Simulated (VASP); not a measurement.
A run of VASP 6.6.1 is set up as follows.

Contents of POSCAR:

```
KH17O9
1.0
    7.1738770000      0.0000000000      0.0000000000
    0.0000000000      7.1738770000      0.0000000000
    0.0000000000      0.0000000000      7.1738770000
O H K
9 17 1
Direct
    0.9465593012      0.4938473297      0.6416892846
    0.4612011051      0.1407467678      0.3115191409
    0.9808225036      1.0171208678      0.3318010610
    0.1877367008      0.9367737975      0.0415953605
    0.2103046930      0.4023765671      0.9065948580
    0.5314420640      0.5271347697      0.4233415209
    0.7308739751      0.2037810238      0.0131309751
    0.7317661008      0.8218847354      0.6465402181
    0.7158054146      0.2131901620      0.5537870248
    0.8959172286      0.6011951418      0.7086265906
    0.8601764429      0.3927025791      0.6674912324
    0.5672386075      0.1509643948      0.4091372071
    0.4545659202      0.0192364603      0.2625079856
    0.8917632683      1.0648774714      0.2412224241
    0.9041972702      0.9292743659      0.4069765902
    0.2375284661      1.0590089571      0.0105939926
    0.1297206517      0.9549508585      0.1631335469
    0.2664528539      0.5175722974      0.8787577484
    0.0783119086      0.4383264447      0.9277131459
    0.5341881384      0.4870448713      0.2883796307
    0.6054048599      0.4276069969      0.4900139771
    0.7017265559      0.2128277360     -0.1155442169
    0.6101024592      0.1961421976      0.0799149470
    0.7112611493      0.9578781459      0.6081509343
    0.7018659506      0.7314315537      0.5407954444
    0.8487600220      0.1870397276      0.5246535451
    0.1950131010      0.3197713036      0.4961612807
```

Contents of INCAR.step1:

```
PREC     = Accurate       # precision mode
ENCUT    = 580            # plane-wave cutoff, eV
ISMEAR   = -1             # smearing method
SIGMA    = 0.05           # smearing width, eV
LREAL    = False          # projectors in reciprocal space
LASPH    = True           # aspherical terms in the spheres
NELM     = 120            # most SCF steps
NBANDS   = 59             # bands
GGA      = PE             # functional
ALGO     = Normal         # electronic algorithm
EDIFF    = 1E-5           # SCF threshold, eV
LWAVE    = True           # write WAVECAR
LCHARG   = False          # write CHGCAR
GGA_COMPAT= False
```

The input INCAR.step2:

```
PREC     = Accurate       # precision mode
ENCUT    = 580            # plane-wave cutoff, eV
EDIFF    = 1E-6           # SCF threshold, eV
ISMEAR   = -1             # smearing method
SIGMA    = 0.05           # smearing width, eV
LREAL    = False          # projectors in reciprocal space
LASPH    = True           # aspherical terms in the spheres
NELM     = 120            # most SCF steps
ALGO     = Normal         # electronic algorithm
ISIF     = 2              # what is computed and relaxed
LWAVE    = False          # write WAVECAR
LCHARG   = False          # write CHGCAR
METAGGA  = R2SCAN         # meta-GGA
LMIXTAU  = True         
IVDW     = 12             # dispersion correction
VDW_S6   = 1.0          
VDW_S8   = 0.78981345   
VDW_A1   = 0.49484001   
VDW_A2   = 5.73083694   
NBANDS   = 59             # bands
ISTART   = 1            
GGA_COMPAT= False
```

The input KPOINTS:

```
Automatic mesh
0
Gamma
  1 1 1
```

Potentials or basis: VASP PAW PBE potentials, release 64 (O, H, K_sv).

Launch:

```sh
$ cat potpaw_PBE.64/O/POTCAR potpaw_PBE.64/H/POTCAR potpaw_PBE.64/K_sv/POTCAR > POTCAR
$ cp INCAR.step1 INCAR
$ mpirun -np 1 vasp_gam > vasp.out
$ cp INCAR.step2 INCAR
$ mpirun -np 1 vasp_gam > vasp.out
```

(1) What does it give for the pressure?

(2) What does it give for the largest force?

(3) Estimate the dispersion energy per atom.

## Answers

(1) -1.4 GPa.

(2) 2.065 eV/Å.

(3) -0.016 eV.

Caveat: the k points lie up to 0.88 Å⁻¹ apart, too coarse for converged energies, forces and pressures; the atoms stand as in a frame of molecular dynamics; the PAW data sets were made with another functional, which shifts forces and pressure a little.

Time and hardware: the r2SCAN+D3(BJ) single point behind this (27 atoms in its input) took 4.5 min on one MPI rank of Intel Xeon 8481C. The host was shared with other jobs, which can slow a run.
